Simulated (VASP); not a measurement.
# Sn (Fd-3m) in VASP: relaxation of cell and atoms with PBEsol

Aim: the relaxation of cell and atoms of Sn with PBEsol.

All numbers are computed with VASP 6.6.1; they aren't measurements. Logs are shortened: lines on timing, memory, paths and dates and some standing lists are left out, and cuts for length are marked.

## Step 1: The cell of the first run

Symmetry: Fd-3m, No. 227, cubic system. The conventional cell has a = 6.467 Å, b = 6.467 Å, c = 6.467 Å, α = 90.00°, β = 90.00°, γ = 90.00°. Sn (site symmetry -43m) has 4 Sn at 2.80 Å within 3.7 Å.

This isn't the form of Sn at room conditions, which is tetragonal (white tin).

## Step 2: Relaxation of cell and atoms, PBEsol

Input file INCAR:

```
PREC = Accurate ; ENCUT = 600
EDIFF = 1E-7 ; ISMEAR = 0
SIGMA = 0.1 ; LREAL = F
LASPH = T ; NELM = 100
ALGO = Normal ; ISIF = 3
LWAVE = F ; LCHARG = F
GGA = PS ; IBRION = 2
NSW = 100 ; EDIFFG = -0.005
```

Input file KPOINTS:

```
Automatic mesh
0
Gamma
  12 12 12
```

Input file POSCAR:

```
Sn
1.0
    0.0000000000      3.2333428000      3.2333428000
    3.2333428000      0.0000000000      3.2333428000
    3.2333428000      3.2333428000      0.0000000000
Sn
2
Direct
    0.0000000000      0.0000000000      0.0000000000
    0.2500000000      0.2500000000      0.2500000000
```

Potentials or basis: VASP PAW PBE potentials, release 64 (Sn_d).

The run is started by

```console
> cat potpaw_PBE.64/Sn_d/POTCAR > POTCAR
> mpirun -np 1 vasp_std > vasp.out
```

OUTCAR:

```text
PREC = Accurate
   ENCUT = 600
   EDIFF = 1E-7
   ISMEAR = 0
   LREAL = F
   LASPH = T
   NELM = 100
   ISIF = 3
   GGA = PS
   IBRION = 2
   NSW = 100
   EDIFFG = -0.005

 ion  position               nearest neighbor table
   1  0.000  0.000  0.000-   2 2.80   2 2.80   2 2.80   2 2.80
   2  0.250  0.250  0.250-   1 2.80   1 2.80   1 2.80   1 2.80

  LATTYP: Found a face centered cubic cell.
 ALAT       =     6.4666856000

  Lattice vectors:

 A1 = (   0.0000000000,   3.2333428000,   3.2333428000)
 A2 = (   3.2333428000,   0.0000000000,   3.2333428000)
 A3 = (   3.2333428000,   3.2333428000,   0.0000000000)

Analysis of symmetry for initial positions (statically):
=====================================================================
 Subroutine PRICEL returns:
 Original cell was already a primitive cell.

 Routine SETGRP: Setting up the symmetry group for a
 face centered cubic supercell.

 Subroutine GETGRP returns: Found 48 space group operations
 (whereof 24 operations were pure point group operations)
 out of a pool of 48 trial point group operations.

The static configuration has the point symmetry T_d .
 The point group associated with its full space group is O_h .

Analysis of symmetry for dynamics (positions and initial velocities):
=====================================================================
 Subroutine PRICEL returns:
 Original cell was already a primitive cell.

 Routine SETGRP: Setting up the symmetry group for a
 face centered cubic supercell.

 Subroutine GETGRP returns: Found 48 space group operations
 (whereof 24 operations were pure point group operations)
 out of a pool of 48 trial point group operations.

The dynamic configuration has the point symmetry T_d .
 The point group associated with its full space group is O_h .

 Subroutine INISYM returns: Found 48 space group operations
 (whereof 24 operations are pure point group operations),
 and found     1 'primitive' translations

----------------------------------------------------------------------------------------

                                     Primitive cell

  volume of cell :      67.6060

  direct lattice vectors                    reciprocal lattice vectors
     0.000000000  3.233342800  3.233342800    -0.154638723  0.154638723  0.154638723
     3.233342800  0.000000000  3.233342800     0.154638723 -0.154638723  0.154638723
     3.233342800  3.233342800  0.000000000     0.154638723  0.154638723 -0.154638723

  length of vectors
     4.572637240  4.572637240  4.572637240     0.267842124  0.267842124  0.267842124

  position of ions in fractional coordinates (direct lattice)
     0.000000000  0.000000000  0.000000000
     0.250000000  0.250000000  0.250000000

  ion indices of the primitive-cell ions
   primitive index   ion index
                 1           1
                 2           2

----------------------------------------------------------------------------------------

 KPOINTS: Automatic mesh

Automatic generation of k-mesh.
 Grid dimensions read from file:
 generate k-points for:   12   12   12

 Generating k-lattice:

  Cartesian coordinates                     Fractional coordinates (reciprocal lattice)
    -0.012886560  0.012886560  0.012886560     0.083333333  0.000000000  0.000000000
     0.012886560 -0.012886560  0.012886560     0.000000000  0.083333333  0.000000000
     0.012886560  0.012886560 -0.012886560     0.000000000  0.000000000  0.083333333

  Length of vectors
     0.022320177  0.022320177  0.022320177

  Shift w.r.t. Gamma in fractional coordinates (k-lattice)
     0.000000000  0.000000000  0.000000000

 Subroutine IBZKPT returns following result:
 ===========================================

 Found     72 irreducible k-points:

 Following reciprocal coordinates:
            Coordinates               Weight
  0.000000  0.000000  0.000000      1.000000
  0.083333  0.000000  0.000000      8.000000
  0.166667  0.000000  0.000000      8.000000
  0.250000  0.000000  0.000000      8.000000
  0.333333  0.000000  0.000000      8.000000
  0.416667  0.000000  0.000000      8.000000
[... 16 lines left out ...]
  0.500000  0.166667  0.000000     24.000000
 -0.416667  0.166667  0.000000     24.000000
 [... further k-points ...]
   k-points           NKPTS =     72   k-points in BZ     NKDIM =     72   number of bands    NBANDS=     18
   number of dos      NEDOS =    301   number of ions     NIONS =      2
   total plane-waves  NPLWV =  64000
   dimension x,y,z NGX =    40 NGY =   40 NGZ =   40
   dimension x,y,z NGXF=    80 NGYF=   80 NGZF=   80
   ions per type =               2
   NGX,Y,Z   is equivalent  to a cutoff of  14.54, 14.54, 14.54 a.u.
   NGXF,Y,Z  is equivalent  to a cutoff of  29.09, 29.09, 29.09 a.u.
 SYSTEM =  unknown system
   PREC   = accura    normal or accurate (medium, high low for compatibility)
   ISTART =      0    job   : 0-new  1-cont  2-samecut
   ICHARG =      2    charge: 1-file 2-atom 10-const
   ISPIN  =      1    spin polarized calculation?
   LNONCOLLINEAR =      F non collinear calculations
   LSORBIT =      F    spin-orbit coupling
   LASPH  =      T    aspherical Exc in radial PAW
   ENCUT  =  600.0 eV  44.10 Ry    6.64 a.u.   9.13  9.13  9.13*2*pi/ulx,y,z
   NELM   =    100;   NELMIN=  2; NELMDL= -5     # of ELM steps
   EDIFF  = 0.1E-06   stopping-criterion for ELM
   LREAL  =      F    real-space projection
   EDIFFG = -.5E-02   stopping-criterion for IOM
   NSW    =    100    number of steps for IOM
   IBRION =      2    ionic relax: 0-MD 1-quasi-New 2-CG
   NFREE  =      1    steps in history (QN), initial steepest desc. (CG)
   ISIF   =      3    stress and relaxation
   ISYM   =      2    0-nonsym 1-usesym 2-fastsym
   POTIM  = 0.5000    time-step for ionic-motion
   TEBEG  =    0.0;   TEEND  =   0.0 temperature during run
   PSTRESS=    0.0 pullay stress
   NELECT =      28.0000    total number of electrons
   NUPDOWN=      -1.0000    fix difference up-down
   EMIN   =  10.00;   EMAX   =-10.00  energy-range for DOS
   EFERMI =   0.00;   METHOD = LEGACY
   ISMEAR =     0;   SIGMA  =   0.10  broadening in eV -4-tet -1-fermi 0-gaus
   EFERMI_NEDOS =   21; number of points for ismear=-14 and -15
   IALGO  =     38    algorithm
   IMIX   =      4    mixing-type and parameters
     AMIX     =   0.40;   BMIX     =  1.00
     AMIX_MAG =   1.60;   BMIX_MAG =  1.00
  volume/ion in A,a.u.               =      33.80       228.11
  Fermi-wavevector in a.u.,A,eV,Ry     =   1.220298  2.306028 20.260793  1.489126
  Thomas-Fermi vector in A             =   2.355520
   LORBIT       =      0    0 simple, 1 ext, 2 COOP (PROOUT), +10 PAW based schemes
   GGA     = PS    functional components
   LHFCALC =     F    Hartree Fock is set to
   AEXX    =    0.0000 exact exchange contribution
   IVDW    =     0    specifies the selected vdW correction
   LEPSILON=     F    determine dielectric tensor
   LRPA    =     F    only Hartree local field effects (RPA)
 conjugate gradient relaxation of ions
 non-spin polarized calculation
 Gauss-broadening in eV      SIGMA  =   0.10
  energy-cutoff  :      600.00
  volume of cell :       67.61
 maximum number of plane-waves:      2285
 NGX is ok and might be reduce to    40
   NGX = 19   NGY = 19   NGZ = 19

--------------------------------------- Ionic step        1  -------------------------------------------

 number of electron      28.0000005 magnetization

 Free energy of the ion-electron system (eV)
  ---------------------------------------------------
  ext. energy  EPLUGINS =         0.00000000
  ---------------------------------------------------
  free energy    TOTEN  =        -8.45574575 eV

  energy without entropy =       -8.45465609  energy(sigma->0) =       -8.45520092

------------------------ aborting loop because EDIFF is reached ----------------------------------------

  FORCE on cell =-STRESS in cart. coord.  units (eV):
  Direction    XX          YY          ZZ          XY          YZ          ZX
  --------------------------------------------------------------------------------------
  -------------------------------------------------------------------------------------
  Total        0.6305809      0.6305809      0.6305809      0.0000000      0.0000000      0.0000000
  in kB       14.9439744     14.9439744     14.9439744      0.0000000      0.0000000      0.0000000
  external PRESSURE =      14.9439744 kB  Pullay stress =       0.0000000 kB

 VOLUME and BASIS-vectors are now :
 -----------------------------------------------------------------------------
  energy-cutoff  :      600.00
  volume of cell :       67.61
      direct lattice vectors                 reciprocal lattice vectors
     0.000000000  3.233342800  3.233342800    -0.154638723  0.154638723  0.154638723
     3.233342800  0.000000000  3.233342800     0.154638723 -0.154638723  0.154638723
     3.233342800  3.233342800  0.000000000     0.154638723  0.154638723 -0.154638723
[... 37 lines left out ...]
 POSITION                                       TOTAL-FORCE (eV/Angst)
 -----------------------------------------------------------------------------------
      0.00000      0.00000      0.00000        -0.000000     -0.000000     -0.000000
      1.64126      1.64126      1.64126         0.000000      0.000000      0.000000
 -----------------------------------------------------------------------------------
    total drift:                               -0.000000     -0.000000      0.000000

  FREE ENERGIE OF THE ION-ELECTRON SYSTEM (eV)
  ---------------------------------------------------
  free  energy   TOTEN  =        -8.4646991000 eV

  energy  without entropy=       -8.4634332208  energy(sigma->0) =       -8.46406616

--------------------------------------- Ionic step        3  -------------------------------------------

 number of electron      28.0000003 magnetization

 Free energy of the ion-electron system (eV)
  ---------------------------------------------------
  ext. energy  EPLUGINS =         0.00000000
  ---------------------------------------------------
  free energy    TOTEN  =        -8.46603615 eV

  energy without entropy =       -8.46479672  energy(sigma->0) =       -8.46541643

 E-fermi :   5.2351     XC(G=0):  -8.9682

 val. band max:        5.2022860098   @ k =   0.0833   0.0000   0.0000
 cond. band min:       5.3199848092   @ k =   0.3333   0.0000   0.0000
 fundamental gap:      0.1176987994
 Fermi energy:         5.2350926676

 k-point     1 :       0.0000    0.0000    0.0000
  band No.  band energies     occupation
      1     -16.3036      2.00000
      2     -16.3036      2.00000
      3     -16.3036      2.00000
      4     -16.2462      2.00000
      5     -16.2462      2.00000
      6     -15.9526      2.00000
[... 10 lines left out ...]
     17       7.3999      0.00000
     18       7.3999      0.00000
[... 463 lines left out ...]
 k-point    24 :      -0.4167    0.1667    0.0000
  band No.  band energies     occupation
      1     -16.3601      2.00000
      2     -16.3456      2.00000
      3     -16.2461      2.00000
      4     -16.1727      2.00000
      5     -16.1635      2.00000
      6     -16.0390      2.00000
[... 10 lines left out ...]
     17       9.1797      0.00000
     18      11.1834      0.00000

 [... further k-points ...]
[... 5 lines left out ...]
  --------------------------------------------------------------------------------------
  -------------------------------------------------------------------------------------
  Total       -0.0023837     -0.0023837     -0.0023837      0.0000000      0.0000000     -0.0000000
  in kB       -0.0546511     -0.0546511     -0.0546511      0.0000000      0.0000000     -0.0000000
  external PRESSURE =      -0.0546511 kB  Pullay stress =       0.0000000 kB

 VOLUME and BASIS-vectors are now :
 -----------------------------------------------------------------------------
  energy-cutoff  :      600.00
  volume of cell :       69.88
      direct lattice vectors                 reciprocal lattice vectors
     0.000000000  3.269225697  3.269225697    -0.152941414  0.152941414  0.152941414
     3.269225697  0.000000000  3.269225697     0.152941414 -0.152941414  0.152941414
     3.269225697  3.269225697  0.000000000     0.152941414  0.152941414 -0.152941414

 POSITION                                       TOTAL-FORCE (eV/Angst)
 -----------------------------------------------------------------------------------
      0.00000      0.00000      0.00000        -0.000000      0.000000      0.000000
      1.63461      1.63461      1.63461         0.000000      0.000000     -0.000000
 -----------------------------------------------------------------------------------
    total drift:                               -0.000000     -0.000000      0.000000

  FREE ENERGIE OF THE ION-ELECTRON SYSTEM (eV)
  ---------------------------------------------------
  free  energy   TOTEN  =        -8.4660361499 eV

  energy  without entropy=       -8.4647967176  energy(sigma->0) =       -8.46541643

 reached required accuracy - stopping structural energy minimisation
```

Run time: 6.3 min. Hardware: 1 thread of Intel Xeon 8259CL, shared host; peak memory 0.3 GiB.

Results:

- Free energy: -8.4660 eV
- Relaxed volume: 34.94 Å³/atom
- Relaxed cell: a = 4.623 Å, b = 4.623 Å, c = 4.623 Å, α = 60.00°, β = 60.00°, γ = 60.00°
- Space group after relaxing (to 0.1 Å): Fd-3m (No. 227)
- Energy gained by relaxing: 5.1 meV/atom
- Ionic steps: 3
- Pressure after relaxing: 0.0 GPa
- Band gap on the k mesh: zero (bands 14 and 15 overlap by 0.19 eV)

Step by step:
```tsv
step	energy change (eV)	largest force (eV/Å)	pressure (GPa)	volume (Å³)
1	0.0000	0.0000	1.49	67.61
2	-0.0090	0.0000	-0.49	70.74
3	-0.0103	0.0000	-0.01	69.88
```

Final structure:
```cif
data_structure
_symmetry_space_group_name_H-M 'P 1'
_symmetry_Int_Tables_number 1
_cell_length_a 4.6234
_cell_length_b 4.6234
_cell_length_c 4.6234
_cell_angle_alpha 60.000
_cell_angle_beta 60.000
_cell_angle_gamma 60.000
_cell_volume 69.88
loop_
_atom_site_label
_atom_site_type_symbol
_atom_site_fract_x
_atom_site_fract_y
_atom_site_fract_z
_atom_site_occupancy
Sn1 Sn 0.00000 0.00000 0.00000 1
Sn2 Sn 0.25000 0.25000 0.25000 1
```

Caveat: the PAW data sets were made with another functional, which shifts forces and pressure a little; spin-orbit coupling is left out, which moves the levels of the heavy elements.

The gap in the log of VASP goes by the Fermi energy; the results here count the filled bands.